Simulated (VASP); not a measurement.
# Ga3Se (P1) in VASP: a series of runs

Runs on Ga3Se. Level: PBE+D3(BJ). Tasks: single point.

All numbers are computed with VASP 6.6.1; they aren't measurements. Logs are shortened: lines on timing, memory, paths and dates and some standing lists are left out, and cuts for length are marked.

## 1. The cell of the first run

The typed cell holds 4 atoms: a = 4.341 Å, b = 4.480 Å, c = 4.378 Å, α = 90.02°, β = 89.98°, γ = 89.94°.

## 2. Single point, PBE+D3(BJ)

The input, INCAR:

```
SYSTEM = Ga3Se
PREC     = Accurate       ! precision mode
ENCUT    = 500            ! plane-wave cutoff, eV
EDIFF    = 1E-6           ! SCF threshold, eV
ISMEAR   = -1             ! smearing method
SIGMA    = 0.1            ! smearing width, eV
LREAL    = .False.        ! projectors in reciprocal space
LASPH    = .True.         ! aspherical terms in the spheres
NELM     = 120            ! most SCF steps
ALGO     = Normal         ! electronic algorithm
ISIF     = 2              ! what is computed and relaxed
LWAVE    = .False.        ! write WAVECAR
LCHARG   = .False.        ! write CHGCAR
GGA      = PE             ! functional
IVDW     = 12             ! dispersion correction
NBANDS   = 30             ! bands
GGA_COMPAT= .False.
```

The input, KPOINTS:

```
regular mesh
0
Gamma
  4 4 4
  0 0 0
```

The input, POSCAR:

```
Ga3Se
1.0
    4.3413100000      0.0021800000      0.0006200000
    0.0021800000      4.4800900000     -0.0006700000
    0.0006200000     -0.0006700000      4.3779600000
Ga Se
3 1
Direct
    0.0008500000      0.5021400000      0.4971400000
    0.5029794395      0.0016860493      0.5061301709
    0.5008500000      0.4974000000      0.0063700000
    0.9934600000      0.0000500000      0.9935300000
```

Potentials or basis: VASP PAW PBE potentials, release 64 (Ga_d, Se).

The run is started by

```
cat potpaw_PBE.64/Ga_d/POTCAR potpaw_PBE.64/Se/POTCAR > POTCAR
mpirun -np 1 vasp_std > vasp.out
```

OUTCAR:

```text
SYSTEM = Ga3Se
   PREC = Accurate
   ENCUT = 500
   EDIFF = 1E-6
   ISMEAR = -1
   LREAL = .False.
   LASPH = .True.
   NELM = 120
   ISIF = 2
   GGA = PE
   IVDW = 12
 IVDW          = 12

 ion  position               nearest neighbor table
   1  0.001  0.502  0.497-
   2  0.503  0.002  0.506-
   3  0.501  0.497  0.006-
   4  0.993  0.000  0.994-

  LATTYP: Found a triclinic cell.
 ALAT       =     6.2353611595
 B/A-ratio  =     0.6962404391
 C/A-ratio  =     0.7021181265
 COS(alpha) =     0.0002843556
 COS(beta)  =     0.0004153404
 COS(gamma) =     0.6955300404

  Lattice vectors:

 A1 = (   4.3391300000,  -4.4779100000,   0.0012900000)
 A2 = (   4.3413100000,   0.0021800000,   0.0006200000)
 A3 = (   0.0006200000,  -0.0006700000,   4.3779600000)

Analysis of symmetry for initial positions (statically):
=====================================================================
 Subroutine PRICEL returns:
 Original cell was already a primitive cell.

 Routine SETGRP: Setting up the symmetry group for a
 triclinic supercell.

 Subroutine GETGRP returns: Found  1 space group operations
 (whereof  1 operations were pure point group operations)
 out of a pool of  2 trial point group operations.

The static configuration has the point symmetry C_1 .

Analysis of symmetry for dynamics (positions and initial velocities):
=====================================================================
 Subroutine PRICEL returns:
 Original cell was already a primitive cell.

 Routine SETGRP: Setting up the symmetry group for a
 triclinic supercell.

 Subroutine GETGRP returns: Found  1 space group operations
 (whereof  1 operations were pure point group operations)
 out of a pool of  2 trial point group operations.

The dynamic configuration has the point symmetry C_1 .

 Subroutine INISYM returns: Found  1 space group operations
 (whereof  1 operations are pure point group operations),
 and found     1 'primitive' translations

----------------------------------------------------------------------------------------

[... 87 lines left out ...]
   PREC   = accura    normal or accurate (medium, high low for compatibility)
   ISTART =      0    job   : 0-new  1-cont  2-samecut
   ICHARG =      2    charge: 1-file 2-atom 10-const
   ISPIN  =      1    spin polarized calculation?
   LNONCOLLINEAR =      F non collinear calculations
   LSORBIT =      F    spin-orbit coupling
   LASPH  =      T    aspherical Exc in radial PAW
   ENCUT  =  500.0 eV  36.75 Ry    6.06 a.u.   7.92  8.17  7.98*2*pi/ulx,y,z
   NELM   =    120;   NELMIN=  2; NELMDL= -5     # of ELM steps
   EDIFF  = 0.1E-05   stopping-criterion for ELM
   LREAL  =      F    real-space projection
   EDIFFG = 0.1E-04   stopping-criterion for IOM
   NSW    =      0    number of steps for IOM
   IBRION =     -1    ionic relax: 0-MD 1-quasi-New 2-CG
   NFREE  =      0    steps in history (QN), initial steepest desc. (CG)
   ISIF   =      2    stress and relaxation
   ISYM   =      2    0-nonsym 1-usesym 2-fastsym
   POTIM  = 0.5000    time-step for ionic-motion
   TEBEG  =    0.0;   TEEND  =   0.0 temperature during run
   PSTRESS=    0.0 pullay stress
   NELECT =      45.0000    total number of electrons
   NUPDOWN=      -1.0000    fix difference up-down
   EMIN   =  10.00;   EMAX   =-10.00  energy-range for DOS
   EFERMI =   0.00;   METHOD = LEGACY
   ISMEAR =    -1;   SIGMA  =   0.10  broadening in eV -4-tet -1-fermi 0-gaus
   EFERMI_NEDOS =   21; number of points for ismear=-14 and -15
   IALGO  =     38    algorithm
   IMIX   =      4    mixing-type and parameters
     AMIX     =   0.40;   BMIX     =  1.00
     AMIX_MAG =   1.60;   BMIX_MAG =  1.00
  volume/ion in A,a.u.               =      21.29       143.65
  Fermi-wavevector in a.u.,A,eV,Ry     =   1.323587  2.501217 23.835821  1.751883
  Thomas-Fermi vector in A             =   2.453184
   LORBIT       =      0    0 simple, 1 ext, 2 COOP (PROOUT), +10 PAW based schemes
   GGA     = PE    functional components
   LHFCALC =     F    Hartree Fock is set to
   AEXX    =    0.0000 exact exchange contribution
   IVDW    =    12    specifies the selected vdW correction
   LEPSILON=     F    determine dielectric tensor
   LRPA    =     F    only Hartree local field effects (RPA)
 non-spin polarized calculation
  energy-cutoff  :      500.00
  volume of cell :       85.15
 maximum number of plane-waves:      2208
   NGX = 15   NGY = 17   NGZ = 15

 number of electron      45.0000006 magnetization

 Free energy of the ion-electron system (eV)
  ---------------------------------------------------
  ext. energy  EPLUGINS =         0.00000000
  ---------------------------------------------------
  free energy    TOTEN  =       -12.38467816 eV

  energy without entropy =      -12.33233251  energy(sigma->0) =      -12.35850533

 E-fermi :   4.8421     XC(G=0): -10.3719

 val. band max:        4.8361151495   @ k =  -0.2500   0.2500   0.5000
 cond. band min:       4.8864595149   @ k =   0.2500   0.5000   0.2500
 fundamental gap:      0.0503443654
 Fermi energy:         4.8420865037

 k-point     1 :       0.0000    0.0000    0.0000
  band No.  band energies     occupation
      1     -10.2416      2.00000
      2     -10.2382      2.00000
      3     -10.2083      2.00000
      4     -10.2002      2.00000
      5     -10.1829      2.00000
      6     -10.1343      2.00000
[... 781 lines left out ...]
     29      10.7922      0.00000
     30      12.8120      0.00000

 [... further k-points ...]

------------------------ aborting loop because EDIFF is reached ----------------------------------------

 Edisp (eV)   -1.19893

 E8    (eV) :    -0.5393

  FORCE on cell =-STRESS in cart. coord.  units (eV):
  Direction    XX          YY          ZZ          XY          YZ          ZX
  --------------------------------------------------------------------------------------
  -------------------------------------------------------------------------------------
  Total      -0.81248    -0.85021    -0.85108     0.00640    -0.00210    -0.00262
  in kB     -15.28775   -15.99770   -16.01399     0.12035    -0.03951    -0.04922
  external pressure =      -15.77 kB  Pullay stress =        0.00 kB

 VOLUME and BASIS-vectors are now :
 -----------------------------------------------------------------------------
  energy-cutoff  :      500.00
  volume of cell :       85.15
      direct lattice vectors                 reciprocal lattice vectors
     4.341310000  0.002180000  0.000620000     0.230345279 -0.000112090 -0.000032638
     0.002180000  4.480090000 -0.000670000    -0.000112090  0.223209861  0.000034176
     0.000620000 -0.000670000  4.377960000    -0.000032638  0.000034176  0.228416898

 POSITION                                       TOTAL-FORCE (eV/Angst)
 -----------------------------------------------------------------------------------
      0.00509      2.24930      2.17612         0.028240      0.005602      0.017778
      2.18391      0.00831      2.21613        -0.027552     -0.014919     -0.007969
      2.17543      2.22948      0.02786        -0.022238      0.012510     -0.017143
      4.31353      0.00172      4.35025         0.021550     -0.003192      0.007334
 -----------------------------------------------------------------------------------
    total drift:                               -0.000531     -0.000201      0.000274

  FREE ENERGIE OF THE ION-ELECTRON SYSTEM (eV)
  ---------------------------------------------------
  free  energy   TOTEN  =       -13.5836100923 eV

  energy  without entropy=      -13.5312644358  energy(sigma->0) =      -13.55743726
```

stdout:

```text
POSCAR found type information on POSCAR GaSe
 POSCAR found :  2 types and       4 ions
 scaLAPACK will be used
 LDA part: xc-table for (Slater+PW92), standard interpolation
 POSCAR, INCAR and KPOINTS ok, starting setup
 FFT: planning ... GRIDC
 FFT: planning ... GRID_SOFT
 FFT: planning ... GRID
 WAVECAR not read
 entering main loop
```

Run time: 26 s. Hardware: 1 thread of Intel Xeon 6975P-C (Granite Rapids), shared host; peak memory 0.23 GiB.

Results:

- Free energy: -13.5836 eV
- Pressure: -1.6 GPa
- Largest force: 0.034 eV/Å
- Dispersion energy per atom: -0.300 eV

Forces on the atoms (eV/Å):
```
Ga   0.028  0.006  0.018
Ga  -0.028 -0.015 -0.008
Ga  -0.022  0.013 -0.017
Se   0.022 -0.003  0.007
```

Caveat: the k points lie up to 0.36 Å⁻¹ apart; pairwise dispersion overbinds metals, which lowers pressure and volume.

## 3. Single point, PBE+D3(BJ)

The input, INCAR:

```
SYSTEM = Ga3Se
ALGO     = Normal         ! electronic algorithm
EDIFF    = 1E-6           ! SCF threshold, eV
ENCUT    = 500            ! plane-wave cutoff, eV
GGA      = PE             ! functional
GGA_COMPAT= .FALSE.      
ISIF     = 2              ! what is computed and relaxed
ISMEAR   = -1             ! smearing method
IVDW     = 12             ! dispersion correction
LASPH    = .TRUE.         ! aspherical terms in the spheres
LCHARG   = .FALSE.        ! write CHGCAR
LREAL    = .FALSE.        ! projectors in reciprocal space
LWAVE    = .FALSE.        ! write WAVECAR
NBANDS   = 30             ! bands
NELM     = 120            ! most SCF steps
PREC     = Accurate       ! precision mode
SIGMA    = 0.1            ! smearing width, eV
```

The input, KPOINTS:

```
k-points
0
G
  4 4 4
  0 0 0
```

Changes to POSCAR since step 2:

```diff
@@ -9,3 +9,3 @@
     0.0008500000      0.5021400000      0.4971400000
-    0.5029794395      0.0016860493      0.5061301709
+    0.5029805605     -0.0005460493      0.5061298291
     0.5008500000      0.4974000000      0.0063700000
```

Potentials or basis: VASP PAW PBE potentials, release 64 (Ga_d, Se).

The run is started by

```
cat potpaw_PBE.64/Ga_d/POTCAR potpaw_PBE.64/Se/POTCAR > POTCAR
mpirun -np 1 vasp_std > vasp.out
```

It took 24 s on 1 thread of Intel Xeon 6975P-C (Granite Rapids), shared host; peak memory 0.23 GiB.

Results (log left out):

* Free energy: -13.5837 eV
* Pressure: -1.6 GPa
* Largest force: 0.034 eV/Å
* Dispersion energy per atom: -0.300 eV

Forces in eV/Å, atoms in the order of the input:
```
Ga   0.028 -0.005  0.018
Ga  -0.028  0.003 -0.008
Ga  -0.022  0.002 -0.017
Se   0.021  0.000  0.007
```

Levels at points of the mesh, in eV from the Fermi level:
| k point | band 18 | band 19 | band 20 | band 21 | band 22 | band 23 | band 24 | band 25 | band 26 | band 27 |
| --- | --- | --- | --- | --- | --- | --- | --- | --- | --- | --- |
| (0.00, 0.00, 0.00) | -3.96 | -3.79 | -3.71 | -2.96 | -2.66 | 1.59 | 1.62 | 1.65 | 4.42 | 4.49 |
| (0.50, 0.00, 0.00) | -5.34 | -2.93 | -2.77 | -2.22 | -1.09 | -0.44 | -0.16 | 1.07 | 4.07 | 4.16 |
| (0.00, 0.50, 0.00) | -5.22 | -2.86 | -2.80 | -2.02 | -1.02 | -0.34 | -0.25 | 1.26 | 3.91 | 4.41 |
| (0.50, 0.50, 0.00) | -6.94 | -6.51 | -2.18 | -0.76 | -0.66 | -0.55 | 1.46 | 1.66 | 1.69 | 1.88 |
| (0.00, 0.00, 0.50) | -5.31 | -2.95 | -2.74 | -2.20 | -1.02 | -0.48 | -0.13 | 1.12 | 4.13 | 4.16 |
| (0.50, 0.00, 0.50) | -6.86 | -6.40 | -2.26 | -1.00 | -0.87 | -0.84 | 1.12 | 1.51 | 1.53 | 1.75 |
| (0.00, 0.50, 0.50) | -6.97 | -6.55 | -2.15 | -0.67 | -0.57 | -0.48 | 1.58 | 1.71 | 1.76 | 1.96 |
| (0.50, 0.50, 0.50) | -5.14 | -5.12 | -4.98 | -4.94 | -4.89 | -3.61 | 3.80 | 4.15 | 4.27 | 8.39 |

Caveat: the k points lie up to 0.36 Å⁻¹ apart; pairwise dispersion overbinds metals, which lowers pressure and volume.

## 4. Single point, PBE+D3(BJ)

The input, INCAR:

```
SYSTEM = Ga3Se
PREC = Accurate ; ENCUT = 500
EDIFF = 1E-6 ; ISMEAR = -1
SIGMA = 0.1 ; LREAL = .FALSE.
LASPH = .TRUE. ; NELM = 120
ALGO = Normal ; ISIF = 2
LWAVE = .FALSE. ; LCHARG = .FALSE.
GGA = PE ; IVDW = 12
NBANDS = 30 ; GGA_COMPAT = .FALSE.
```

The input, KPOINTS:

```
Automatic mesh
0
G
  4 4 4
  0 0 0
```

Changes to POSCAR since step 3:

```diff
@@ -9,3 +9,3 @@
     0.0008500000      0.5021400000      0.4971400000
-    0.5029805605     -0.0005460493      0.5061298291
+    0.5029777582      0.0050341972      0.5061306835
     0.5008500000      0.4974000000      0.0063700000
```

The run is started by

```
cat potpaw_PBE.64/Ga_d/POTCAR potpaw_PBE.64/Se/POTCAR > POTCAR
mpirun -np 1 vasp_std > vasp.out
```

It took 24 s on 1 thread of Intel Xeon 6975P-C (Granite Rapids), shared host; peak memory 0.23 GiB.

Results (log left out):

- Free energy: -13.5832 eV
- Pressure: -1.6 GPa
- Largest force: 0.050 eV/Å
- Dispersion energy per atom: -0.300 eV

Forces on the atoms (eV/Å):
```
Ga   0.028  0.022  0.018
Ga  -0.027 -0.041 -0.008
Ga  -0.022  0.028 -0.017
Se   0.022 -0.008  0.007
```

Levels at points of the mesh, in eV from the Fermi level:
```csv
k point,band 18,band 19,band 20,band 21,band 22,band 23,band 24,band 25,band 26,band 27
"(0.00, 0.00, 0.00)",-3.96,-3.79,-3.71,-2.96,-2.66,1.59,1.62,1.65,4.42,4.49
"(0.50, 0.00, 0.00)",-5.34,-2.93,-2.77,-2.21,-1.09,-0.44,-0.16,1.07,4.07,4.16
"(0.00, 0.50, 0.00)",-5.22,-2.86,-2.80,-2.02,-1.02,-0.34,-0.25,1.26,3.91,4.41
"(0.50, 0.50, 0.00)",-6.94,-6.50,-2.18,-0.76,-0.66,-0.55,1.46,1.66,1.67,1.91
"(0.00, 0.00, 0.50)",-5.31,-2.95,-2.74,-2.20,-1.02,-0.47,-0.13,1.12,4.13,4.16
"(0.50, 0.00, 0.50)",-6.86,-6.40,-2.26,-1.00,-0.87,-0.84,1.12,1.51,1.53,1.75
"(0.00, 0.50, 0.50)",-6.97,-6.55,-2.15,-0.68,-0.56,-0.47,1.58,1.71,1.76,1.96
"(0.50, 0.50, 0.50)",-5.14,-5.12,-4.98,-4.93,-4.88,-3.60,3.80,4.15,4.27,8.39
```

Caveat: the k points lie up to 0.36 Å⁻¹ apart; pairwise dispersion overbinds metals, which lowers pressure and volume.

## 5. Single point, PBE+D3(BJ)

The input, INCAR:

```
SYSTEM = Ga3Se
PREC     = Accurate       ! precision mode
ENCUT    = 500            ! plane-wave cutoff, eV
EDIFF    = 1E-6           ! SCF threshold, eV
ISMEAR   = -1             ! smearing method
SIGMA    = 0.1            ! smearing width, eV
LREAL    = .False.        ! projectors in reciprocal space
LASPH    = .True.         ! aspherical terms in the spheres
NELM     = 120            ! most SCF steps
ALGO     = Normal         ! electronic algorithm
ISIF     = 2              ! what is computed and relaxed
LWAVE    = .False.        ! write WAVECAR
LCHARG   = .False.        ! write CHGCAR
GGA      = PE             ! functional
IVDW     = 12             ! dispersion correction
NBANDS   = 30             ! bands
GGA_COMPAT= .False.
```

The input, KPOINTS:

```
regular mesh
0
Gamma
  4 4 4
  0 0 0
```

Changes to POSCAR since step 4:

```diff
@@ -9,3 +9,3 @@
     0.0008500000      0.5021400000      0.4971400000
-    0.5029777582      0.0050341972      0.5061306835
+    0.5029822418     -0.0038941972      0.5061293165
     0.5008500000      0.4974000000      0.0063700000
```

The run is started by

```
cat potpaw_PBE.64/Ga_d/POTCAR potpaw_PBE.64/Se/POTCAR > POTCAR
mpirun -np 1 vasp_std > vasp.out
```

It took 24 s on 1 thread of Intel Xeon 6975P-C (Granite Rapids), shared host; peak memory 0.23 GiB.

Results (log left out):

```
Free energy                : -13.5834 eV
Pressure                   : -1.6 GPa
Largest force              : 0.041 eV/Å
Dispersion energy per atom : -0.300 eV
```

Forces in eV/Å, atoms in the order of the input:
```
Ga   0.029 -0.021  0.018
Ga  -0.028  0.029 -0.008
Ga  -0.022 -0.013 -0.017
Se   0.021  0.005  0.007
```

Stress tensor (GPa, compression positive):
```
-1.52  0.02 -0.01
 0.02 -1.60  0.01
-0.01  0.01 -1.60
```

Levels at points of the mesh, in eV from the Fermi level:
```
           k point  band 19  band 20  band 21  band 22  band 23  band 24  band 25  band 26
(0.00, 0.00, 0.00)    -3.79    -3.71    -2.96    -2.66     1.59     1.62     1.65     4.42
(0.50, 0.00, 0.00)    -2.93    -2.77    -2.22    -1.09    -0.43    -0.16     1.07     4.07
(0.00, 0.50, 0.00)    -2.86    -2.80    -2.02    -1.02    -0.34    -0.25     1.26     3.91
(0.50, 0.50, 0.00)    -6.51    -2.18    -0.76    -0.66    -0.55     1.46     1.66     1.70
(0.00, 0.00, 0.50)    -2.95    -2.74    -2.20    -1.02    -0.48    -0.13     1.12     4.13
(0.50, 0.00, 0.50)    -6.40    -2.26    -1.00    -0.87    -0.84     1.12     1.51     1.53
(0.00, 0.50, 0.50)    -6.55    -2.15    -0.67    -0.57    -0.48     1.58     1.70     1.75
(0.50, 0.50, 0.50)    -5.12    -4.98    -4.94    -4.89    -3.60     3.80     4.14     4.27
```

Caveat: the k points lie up to 0.36 Å⁻¹ apart; pairwise dispersion overbinds metals, which lowers pressure and volume.

## 6. Single point, PBE+D3(BJ)

This run uses another cell than the first one, of 21.39 Å³/atom, 1.005 times its volume.

The input, INCAR:

```
SYSTEM = Ga3Se
PREC = Accurate ; ENCUT = 500
EDIFF = 1E-6 ; ISMEAR = -1
SIGMA = 0.1 ; LREAL = .False.
LASPH = .True. ; NELM = 120
ALGO = Normal ; ISIF = 2
LWAVE = .False. ; LCHARG = .False.
GGA = PE ; IVDW = 12
NBANDS = 30 ; GGA_COMPAT = .False.
```

The input, KPOINTS:

```
Automatic mesh
0
Gamma
  4 4 4
  0 0 0
```

The input, POSCAR:

```
Ga3Se
1.0
    4.3485334909      0.0021836273      0.0006210316
    0.0021836273      4.4875444064     -0.0006711148
    0.0006210316     -0.0006711148      4.3852444727
Ga Se
3 1
Direct
    0.0008500000      0.5021400000      0.4971400000
    0.5029800000      0.0005700000      0.5061300000
    0.5008500000      0.4974000000      0.0063700000
    0.9934600000      0.0000500000      0.9935300000
```

Potentials or basis: VASP PAW PBE potentials, release 64 (Ga_d, Se).

The run is started by

```
cat potpaw_PBE.64/Ga_d/POTCAR potpaw_PBE.64/Se/POTCAR > POTCAR
mpirun -np 1 vasp_std > vasp.out
```

Wall time 24 s (1 thread of Intel Xeon 6975P-C (Granite Rapids), shared host); peak memory 0.23 GiB.

The run converged. Its results:

```
Free energy                : -13.5793 eV
Pressure                   : -1.8 GPa
Largest force              : 0.033 eV/Å
Dispersion energy per atom : -0.298 eV
```

Forces on the atoms (eV/Å):
```
Ga   0.028  0.000  0.018
Ga  -0.026 -0.006 -0.007
Ga  -0.021  0.007 -0.017
Se   0.020 -0.001  0.006
```

Stress tensor (GPa, compression positive):
```
-1.70  0.01  0.00
 0.01 -1.79  0.00
 0.00  0.00 -1.78
```

Levels at points of the mesh, in eV from the Fermi level:
| k point | band 18 | band 19 | band 20 | band 21 | band 22 | band 23 | band 24 | band 25 | band 26 | band 27 |
| --- | --- | --- | --- | --- | --- | --- | --- | --- | --- | --- |
| (0.00, 0.00, 0.00) | -3.93 | -3.77 | -3.68 | -2.96 | -2.67 | 1.59 | 1.61 | 1.64 | 4.41 | 4.48 |
| (0.50, 0.00, 0.00) | -5.34 | -2.91 | -2.76 | -2.23 | -1.08 | -0.43 | -0.15 | 1.08 | 4.06 | 4.14 |
| (0.00, 0.50, 0.00) | -5.22 | -2.85 | -2.79 | -2.03 | -1.01 | -0.33 | -0.24 | 1.27 | 3.89 | 4.40 |
| (0.50, 0.50, 0.00) | -6.92 | -6.49 | -2.17 | -0.75 | -0.67 | -0.56 | 1.45 | 1.67 | 1.69 | 1.88 |
| (0.00, 0.00, 0.50) | -5.31 | -2.94 | -2.72 | -2.21 | -1.01 | -0.47 | -0.12 | 1.13 | 4.10 | 4.14 |
| (0.50, 0.00, 0.50) | -6.84 | -6.38 | -2.25 | -1.00 | -0.88 | -0.85 | 1.11 | 1.52 | 1.53 | 1.75 |
| (0.00, 0.50, 0.50) | -6.94 | -6.53 | -2.13 | -0.67 | -0.57 | -0.48 | 1.57 | 1.71 | 1.76 | 1.95 |
| (0.50, 0.50, 0.50) | -5.13 | -5.12 | -4.96 | -4.91 | -4.86 | -3.58 | 3.78 | 4.12 | 4.25 | 8.35 |

Caveat: the k points lie up to 0.36 Å⁻¹ apart; pairwise dispersion overbinds metals, which lowers pressure and volume.
